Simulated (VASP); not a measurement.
# NaF (P6_3/mmc) in VASP: a series of runs

Aim: see how the results for NaF move with the level of theory and the settings. Levels: LDA, PBEsol. Tasks: single point.

Program: VASP 6.6.1. These are calculated values, not measurements. Logs are shortened: lines on timing, memory, paths and dates and some standing lists are left out, and cuts for length are marked.

## Step 1: The cell of the first run

Symmetry: P6_3/mmc, No. 194, hexagonal system. The conventional cell has a = 3.868 Å, b = 3.868 Å, c = 4.551 Å, α = 90.00°, β = 90.00°, γ = 120.00°. Na (site symmetry -6m2) has 5 F at 2.23 to 2.28 Å within 3.0 Å. F (site symmetry -6m2) has 5 Na at 2.23 to 2.28 Å within 3.0 Å.

## Step 2: Single point, LDA

File INCAR:

```
PREC = Accurate
ENCUT = 600
EDIFF = 1E-6
ISMEAR = 0
SIGMA = 0.01
LREAL = F
LASPH = T
NELM = 120
ALGO = Normal
ISIF = 2
LWAVE = F
LCHARG = F
NBANDS = 22
GGA_COMPAT = F
```

File KPOINTS:

```
regular mesh
0
Gamma
  3 3 2
```

File POSCAR:

```
NaF
1.0
    3.8680668539      0.0000000000      0.0000000000
   -1.9340334270      3.3498441590      0.0000000000
    0.0000000000      0.0000000000      4.5514116987
Na F
2 2
Direct
    0.3333333333      0.6666666667      0.2500000000
    0.6666666667      0.3333333333      0.7500000000
    0.6666666667      0.3333333333      0.2500000000
    0.3333333333      0.6666666667      0.7500000000
```

Potentials or basis: VASP PAW LDA potentials, release 64 (Na_pv, F).

Started as:

```bash
cat potpaw_LDA.64/Na_pv/POTCAR potpaw_LDA.64/F/POTCAR > POTCAR
mpirun -np 1 vasp_std > vasp.out
```

OUTCAR:

```text
PREC = Accurate
   ENCUT = 600
   EDIFF = 1E-6
   ISMEAR = 0
   LREAL = F
   LASPH = T
   NELM = 120
   ISIF = 2

 ion  position               nearest neighbor table
   1  0.333  0.667  0.250-   3 2.23   3 2.23   3 2.23   4 2.28   4 2.28
   2  0.667  0.333  0.750-   4 2.23   4 2.23   4 2.23   3 2.28   3 2.28
   3  0.667  0.333  0.250-   1 2.23   1 2.23   1 2.23   2 2.28   2 2.28
   4  0.333  0.667  0.750-   2 2.23   2 2.23   2 2.23   1 2.28   1 2.28

  LATTYP: Found a hexagonal cell.
 ALAT       =     3.8680668539
 C/A-ratio  =     1.1766631422

  Lattice vectors:

 A1 = (   3.8680668539,   0.0000000000,   0.0000000000)
 A2 = (  -1.9340334270,   3.3498441590,   0.0000000000)
 A3 = (   0.0000000000,   0.0000000000,   4.5514116987)

Analysis of symmetry for initial positions (statically):
=====================================================================
 Subroutine PRICEL returns:
 Original cell was already a primitive cell.

 Routine SETGRP: Setting up the symmetry group for a
 hexagonal supercell.

 Subroutine GETGRP returns: Found 24 space group operations
 (whereof 12 operations were pure point group operations)
 out of a pool of 24 trial point group operations.

The static configuration has the point symmetry D_3d.
 The point group associated with its full space group is D_6h.

Analysis of symmetry for dynamics (positions and initial velocities):
=====================================================================
 Subroutine PRICEL returns:
 Original cell was already a primitive cell.

 Routine SETGRP: Setting up the symmetry group for a
 hexagonal supercell.

 Subroutine GETGRP returns: Found 24 space group operations
 (whereof 12 operations were pure point group operations)
 out of a pool of 24 trial point group operations.

The dynamic configuration has the point symmetry D_3d.
 The point group associated with its full space group is D_6h.

 Subroutine INISYM returns: Found 24 space group operations
 (whereof 12 operations are pure point group operations),
 and found     1 'primitive' translations

----------------------------------------------------------------------------------------

                                     Primitive cell

  volume of cell :      58.9746

  direct lattice vectors                    reciprocal lattice vectors
     3.868066854  0.000000000  0.000000000     0.258527073  0.149260675  0.000000000
    -1.934033427  3.349844159  0.000000000     0.000000000  0.298521350  0.000000000
     0.000000000  0.000000000  4.551411699     0.000000000  0.000000000  0.219712051

  length of vectors
     3.868066854  3.868066854  4.551411699     0.298521350  0.298521350  0.219712051

  position of ions in fractional coordinates (direct lattice)
     0.333333333  0.666666667  0.250000000
     0.666666667  0.333333333  0.750000000
     0.666666667  0.333333333  0.250000000
     0.333333333  0.666666667  0.750000000

  ion indices of the primitive-cell ions
   primitive index   ion index
                 1           1
                 2           2
                 3           3
                 4           4

----------------------------------------------------------------------------------------

 KPOINTS: regular mesh

Automatic generation of k-mesh.
 Grid dimensions read from file:
 generate k-points for:    3    3    2

 Generating k-lattice:

  Cartesian coordinates                     Fractional coordinates (reciprocal lattice)
     0.086175691  0.049753558  0.000000000     0.333333333 -0.000000000  0.000000000
     0.000000000  0.099507117  0.000000000     0.000000000  0.333333333  0.000000000
     0.000000000  0.000000000  0.109856026     0.000000000  0.000000000  0.500000000

  Length of vectors
     0.099507117  0.099507117  0.109856026

  Shift w.r.t. Gamma in fractional coordinates (k-lattice)
     0.000000000  0.000000000  0.000000000

 Subroutine IBZKPT returns following result:
 ===========================================

 Found      6 irreducible k-points:

 Following reciprocal coordinates:
            Coordinates               Weight
  0.000000  0.000000  0.000000      1.000000
  0.333333  0.000000  0.000000      6.000000
  0.333333  0.333333  0.000000      2.000000
  0.000000  0.000000  0.500000      1.000000
  0.333333  0.000000  0.500000      6.000000
  0.333333  0.333333  0.500000      2.000000
   k-points           NKPTS =      6   k-points in BZ     NKDIM =      6   number of bands    NBANDS=     22
   number of dos      NEDOS =    301   number of ions     NIONS =      4
   total plane-waves  NPLWV =  36864
   dimension x,y,z NGX =    32 NGY =   32 NGZ =   36
   dimension x,y,z NGXF=    64 NGYF=   64 NGZF=   72
   ions per type =               2   2
   NGX,Y,Z   is equivalent  to a cutoff of  13.75, 13.75, 13.15 a.u.
   NGXF,Y,Z  is equivalent  to a cutoff of  27.51, 27.51, 26.30 a.u.
 SYSTEM =  unknown system
   PREC   = accura    normal or accurate (medium, high low for compatibility)
   ISTART =      0    job   : 0-new  1-cont  2-samecut
   ICHARG =      2    charge: 1-file 2-atom 10-const
   ISPIN  =      1    spin polarized calculation?
   LNONCOLLINEAR =      F non collinear calculations
   LSORBIT =      F    spin-orbit coupling
   LASPH  =      T    aspherical Exc in radial PAW
   ENCUT  =  600.0 eV  44.10 Ry    6.64 a.u.   7.73  7.73  9.09*2*pi/ulx,y,z
   NELM   =    120;   NELMIN=  2; NELMDL= -5     # of ELM steps
   EDIFF  = 0.1E-05   stopping-criterion for ELM
   LREAL  =      F    real-space projection
   EDIFFG = 0.1E-04   stopping-criterion for IOM
   NSW    =      0    number of steps for IOM
   IBRION =     -1    ionic relax: 0-MD 1-quasi-New 2-CG
   NFREE  =      0    steps in history (QN), initial steepest desc. (CG)
   ISIF   =      2    stress and relaxation
   ISYM   =      2    0-nonsym 1-usesym 2-fastsym
   POTIM  = 0.5000    time-step for ionic-motion
   TEBEG  =    0.0;   TEEND  =   0.0 temperature during run
   PSTRESS=    0.0 pullay stress
   NELECT =      28.0000    total number of electrons
   NUPDOWN=      -1.0000    fix difference up-down
   EMIN   =  10.00;   EMAX   =-10.00  energy-range for DOS
   EFERMI =   0.00;   METHOD = LEGACY
   ISMEAR =     0;   SIGMA  =   0.01  broadening in eV -4-tet -1-fermi 0-gaus
   EFERMI_NEDOS =   21; number of points for ismear=-14 and -15
   IALGO  =     38    algorithm
   IMIX   =      4    mixing-type and parameters
     AMIX     =   0.40;   BMIX     =  1.00
     AMIX_MAG =   1.60;   BMIX_MAG =  1.00
  volume/ion in A,a.u.               =      14.74        99.49
  Fermi-wavevector in a.u.,A,eV,Ry     =   1.277142  2.413449 22.192359  1.631092
  Thomas-Fermi vector in A             =   2.409759
   LORBIT       =      0    0 simple, 1 ext, 2 COOP (PROOUT), +10 PAW based schemes
   GGA     = CA    functional components
   LHFCALC =     F    Hartree Fock is set to
   AEXX    =    0.0000 exact exchange contribution
   IVDW    =     0    specifies the selected vdW correction
   LEPSILON=     F    determine dielectric tensor
   LRPA    =     F    only Hartree local field effects (RPA)
 non-spin polarized calculation
 Gauss-broadening in eV      SIGMA  =   0.01
  energy-cutoff  :      600.00
  volume of cell :       58.97
 maximum number of plane-waves:      2010
 NGX is ok and might be reduce to    32
   NGX = 15   NGY = 15   NGZ = 19

 number of electron      28.0000019 magnetization

 Free energy of the ion-electron system (eV)
  ---------------------------------------------------
  ext. energy  EPLUGINS =         0.00000000
  ---------------------------------------------------
  free energy    TOTEN  =       -18.36576575 eV

  energy without entropy =      -18.36576575  energy(sigma->0) =      -18.36576575

 E-fermi :  -3.1540     XC(G=0):  -8.9049

 val. band max:       -3.2152427322   @ k =   0.0000   0.0000   0.0000
 cond. band min:       2.1539933675   @ k =   0.0000   0.0000   0.0000
 fundamental gap:      5.3692360996
 Fermi energy:        -3.1539850825

 k-point     1 :       0.0000    0.0000    0.0000
  band No.  band energies     occupation
      1     -22.1529      2.00000
      2     -22.0992      2.00000
      3     -22.0992      2.00000
      4     -22.0452      2.00000
      5     -22.0452      2.00000
      6     -22.0043      2.00000
      7     -21.9185      2.00000
      8     -21.6629      2.00000
      9      -4.3779      2.00000
     10      -3.8331      2.00000
     11      -3.8331      2.00000
     12      -3.5176      2.00000
     13      -3.5176      2.00000
     14      -3.2152      2.00000
     15       2.1540      0.00000
     16       9.3640      0.00000
     17       9.3803      0.00000
     18      11.9514      0.00000
     19      11.9514      0.00000
     20      14.5560      0.00000
     21      14.5560      0.00000
     22      14.8611      0.00000

 k-point     2 :       0.3333    0.0000    0.0000
  band No.  band energies     occupation
      1     -22.4858      2.00000
      2     -22.4559      2.00000
      3     -22.1187      2.00000
      4     -22.1149      2.00000
      5     -22.0439      2.00000
      6     -22.0332      2.00000
      7     -21.3982      2.00000
      8     -21.3185      2.00000
      9      -4.2348      2.00000
     10      -4.1090      2.00000
     11      -3.9562      2.00000
     12      -3.8087      2.00000
     13      -3.4486      2.00000
     14      -3.4143      2.00000
     15       4.1164      0.00000
     16       8.2385      0.00000
     17       9.3347      0.00000
     18      10.8740      0.00000
     19      11.9424      0.00000
     20      12.3090      0.00000
     21      12.5343      0.00000
     22      13.0760      0.00000

 k-point     3 :       0.3333    0.3333    0.0000
  band No.  band energies     occupation
      1     -22.5704      2.00000
      2     -22.5704      2.00000
      3     -22.1387      2.00000
      4     -22.0746      2.00000
      5     -22.0746      2.00000
      6     -22.0496      2.00000
      7     -21.2313      2.00000
      8     -21.2313      2.00000
      9      -4.3384      2.00000
     10      -3.9585      2.00000
     11      -3.9585      2.00000
     12      -3.7679      2.00000
     13      -3.7679      2.00000
     14      -3.4541      2.00000
     15       5.5715      0.00000
     16       8.2018      0.00000
     17       8.2018      0.00000
     18       9.2060      0.00000
     19      11.9990      0.00000
     20      12.1697      0.00000
     21      12.1697      0.00000
     22      15.2935      0.00000

 k-point     4 :       0.0000    0.0000    0.5000
  band No.  band energies     occupation
      1     -22.4798      2.00000
      2     -22.4798      2.00000
      3     -22.0718      2.00000
      4     -22.0718      2.00000
      5     -22.0718      2.00000
      6     -22.0718      2.00000
      7     -21.3413      2.00000
      8     -21.3413      2.00000
      9      -4.0887      2.00000
     10      -4.0887      2.00000
     11      -3.6849      2.00000
     12      -3.6849      2.00000
     13      -3.6849      2.00000
     14      -3.6849      2.00000
     15       4.4676      0.00000
     16       4.4676      0.00000
     17      12.8605      0.00000
     18      12.8605      0.00000
     19      12.8605      0.00000
     20      12.8605      0.00000
     21      15.1550      0.00000
     22      15.1550      0.00000

 k-point     5 :       0.3333    0.0000    0.5000
  band No.  band energies     occupation
      1     -22.6968      2.00000
      2     -22.6968      2.00000
      3     -22.0790      2.00000
      4     -22.0790      2.00000
      5     -22.0273      2.00000
      6     -22.0273      2.00000
      7     -21.1313      2.00000
      8     -21.1313      2.00000
      9      -4.4779      2.00000
     10      -4.4779      2.00000
     11      -3.7022      2.00000
     12      -3.7022      2.00000
     13      -3.5132      2.00000
     14      -3.5132      2.00000
     15       5.6972      0.00000
     16       5.6972      0.00000
     17       9.8498      0.00000
     18       9.8498      0.00000
     19      12.3824      0.00000
     20      12.3824      0.00000
     21      13.9682      0.00000
     22      13.9682      0.00000

 k-point     6 :       0.3333    0.3333    0.5000
  band No.  band energies     occupation
      1     -22.7743      2.00000
      2     -22.7743      2.00000
      3     -22.0937      2.00000
      4     -22.0937      2.00000
      5     -22.0131      2.00000
      6     -22.0131      2.00000
      7     -21.0387      2.00000
      8     -21.0387      2.00000
      9      -4.4976      2.00000
     10      -4.4976      2.00000
     11      -3.9245      2.00000
     12      -3.9245      2.00000
     13      -3.3866      2.00000
     14      -3.3866      2.00000
     15       6.6983      0.00000
     16       6.6983      0.00000
     17       9.3349      0.00000
     18       9.3349      0.00000
     19      10.0372      0.00000
     20      10.0372      0.00000
     21      16.3945      0.00000
     22      16.3945      0.00000

------------------------ aborting loop because EDIFF is reached ----------------------------------------

  FORCE on cell =-STRESS in cart. coord.  units (eV):
  Direction    XX          YY          ZZ          XY          YZ          ZX
  --------------------------------------------------------------------------------------
  -------------------------------------------------------------------------------------
  Total       -0.9052200     -0.9052200     -1.0577110      0.0000000     -0.0000000      0.0000000
  in kB      -24.5923491    -24.5923491    -28.7351121      0.0000000     -0.0000000      0.0000000
  external PRESSURE =     -25.9732701 kB  Pullay stress =       0.0000000 kB

 VOLUME and BASIS-vectors are now :
 -----------------------------------------------------------------------------
  energy-cutoff  :      600.00
  volume of cell :       58.97
      direct lattice vectors                 reciprocal lattice vectors
     3.868066854  0.000000000  0.000000000     0.258527073  0.149260675  0.000000000
    -1.934033427  3.349844159  0.000000000     0.000000000  0.298521350  0.000000000
     0.000000000  0.000000000  4.551411699     0.000000000  0.000000000  0.219712051

 POSITION                                       TOTAL-FORCE (eV/Angst)
 -----------------------------------------------------------------------------------
     -0.00000      2.23323      1.13785         0.000000      0.000000     -0.000000
      1.93403      1.11661      3.41356         0.000000     -0.000000      0.000000
      1.93403      1.11661      1.13785         0.000000     -0.000000     -0.000000
     -0.00000      2.23323      3.41356        -0.000000      0.000000     -0.000000
 -----------------------------------------------------------------------------------
    total drift:                               -0.000000      0.000000      0.000000

  FREE ENERGIE OF THE ION-ELECTRON SYSTEM (eV)
  ---------------------------------------------------
  free  energy   TOTEN  =       -18.3657657500 eV

  energy  without entropy=      -18.3657657500  energy(sigma->0) =      -18.36576575
```

Run time: 3.3 s. Hardware: 1 thread of Intel Xeon 6975P-C (Granite Rapids), shared host; peak memory 0.15 GiB.

Results:

```yaml
Free_energy: -18.3658 eV
Pressure: -2.6 GPa
Band_gap_on_the_k_mesh: 5.37 eV
```

Caveat: the k points lie up to 0.69 Å⁻¹ apart.

## Step 3: Single point, PBEsol

File INCAR:

```
PREC = Accurate
ENCUT = 600
EDIFF = 1E-6
ISMEAR = 0
SIGMA = 0.01
LREAL = False
LASPH = True
NELM = 120
ALGO = Normal
ISIF = 2
LWAVE = False
LCHARG = False
GGA = PS
NBANDS = 22
GGA_COMPAT = False
```

File KPOINTS:

```
Automatic mesh
0
Gamma
  6 6 2
```

POSCAR is that of step 2.

Potentials or basis: VASP PAW PBE potentials, release 64 (Na_pv, F).

Started as:

```bash
cat potpaw_PBE.64/Na_pv/POTCAR potpaw_PBE.64/F/POTCAR > POTCAR
mpirun -np 1 vasp_std > vasp.out
```

Wall time 7.4 s (1 thread of Intel Xeon 6975P-C (Granite Rapids), shared host); peak memory 0.18 GiB.

It converged, with:

| Property | Result |
| --- | --- |
| Free energy | -17.3473 eV |
| Pressure | 0.8 GPa |
| Band gap on the k mesh | 5.61 eV |

Stress tensor (GPa, compression positive):
```
0.69 0.00 0.00
0.00 0.69 0.00
0.00 0.00 0.96
```

Levels at points of the mesh, in eV from the valence-band top:
```tsv
k point	band 11	band 12	band 13	band 14	band 15	band 16	band 17	band 18
(0.00, 0.00, 0.00)	-0.61	-0.30	-0.30	0.00	5.61	12.86	12.87	15.48
(0.50, 0.00, 0.00)	-0.72	-0.63	-0.37	-0.17	8.76	10.36	12.78	15.08
(0.00, 0.00, 0.50)	-0.46	-0.46	-0.46	-0.46	7.92	7.92	16.39	16.39
(0.50, 0.00, 0.50)	-0.48	-0.48	-0.27	-0.27	9.81	9.81	12.40	12.40
```

Caveat: the k points lie up to 0.69 Å⁻¹ apart; the PAW data sets were made with another functional, which shifts forces and pressure a little.

## Step 4: Single point, PBEsol

File INCAR:

```
SYSTEM = NaF
ALGO = Normal
EDIFF = 1E-6
ENCUT = 600
GGA = PS
GGA_COMPAT = .False.
ISIF = 2
ISMEAR = 0
LASPH = .True.
LCHARG = .True.
LELF = .True.
LREAL = .False.
LVHAR = .True.
LWAVE = .False.
NBANDS = 22
NELM = 120
PREC = Accurate
SIGMA = 0.01
```

File KPOINTS:

```
k-points
0
Gamma
  6 6 4
  0 0 0
```

POSCAR is that of step 3.

Started as:

```bash
cat potpaw_PBE.64/Na_pv/POTCAR potpaw_PBE.64/F/POTCAR > POTCAR
mpirun -np 1 vasp_std > vasp.out
```

It took 11 s on 1 thread of Intel Xeon 6975P-C (Granite Rapids), shared host; peak memory 0.18 GiB.

Results (log left out):

- Free energy: -17.3494 eV
- Pressure: 0.8 GPa
- Band gap on the k mesh: 5.61 eV

Stress tensor (GPa, compression positive):
```
0.70 0.00 0.00
0.00 0.70 0.00
0.00 0.00 0.91
```

Levels at points of the mesh, in eV from the valence-band top:
| k point | band 12 | band 13 | band 14 | band 15 | band 16 | band 17 |
| --- | --- | --- | --- | --- | --- | --- |
| (0.00, 0.00, 0.00) | -0.30 | -0.30 | 0.00 | 5.61 | 12.86 | 12.87 |
| (0.50, 0.00, 0.00) | -0.63 | -0.37 | -0.17 | 8.76 | 10.36 | 12.78 |
| (0.00, 0.00, 0.50) | -0.46 | -0.46 | -0.46 | 7.92 | 7.92 | 16.39 |
| (0.50, 0.00, 0.50) | -0.48 | -0.27 | -0.27 | 9.81 | 9.81 | 12.40 |

Caveat: the PAW data sets were made with another functional, which shifts forces and pressure a little.

## Step 5: Summary

| level | potentials or basis | k mesh | gap on the mesh (eV) | pressure (GPa) |
| --- | --- | --- | --- | --- |
| LDA | VASP PAW LDA potentials, release 64 (Na_pv, F) | 3 × 3 × 2 | 5.37 | -2.6 |
| PBEsol | VASP PAW PBE potentials, release 64 (Na_pv, F) | 6 × 6 × 2 | 5.61 | 0.8 |
| PBEsol | VASP PAW PBE potentials, release 64 (Na_pv, F) | 6 × 6 × 4 | 5.61 | 0.8 |

Alike in all rows: task single point; no spin polarisation; cell as given; cutoff (eV) 600; smearing gaussian 0.01 eV.

Caveats: some runs use coarse meshes; the PAW data sets were made with another functional, which shifts forces and pressure a little (at least some runs).

Absolute energies hang on the potentials; compare differences alone.
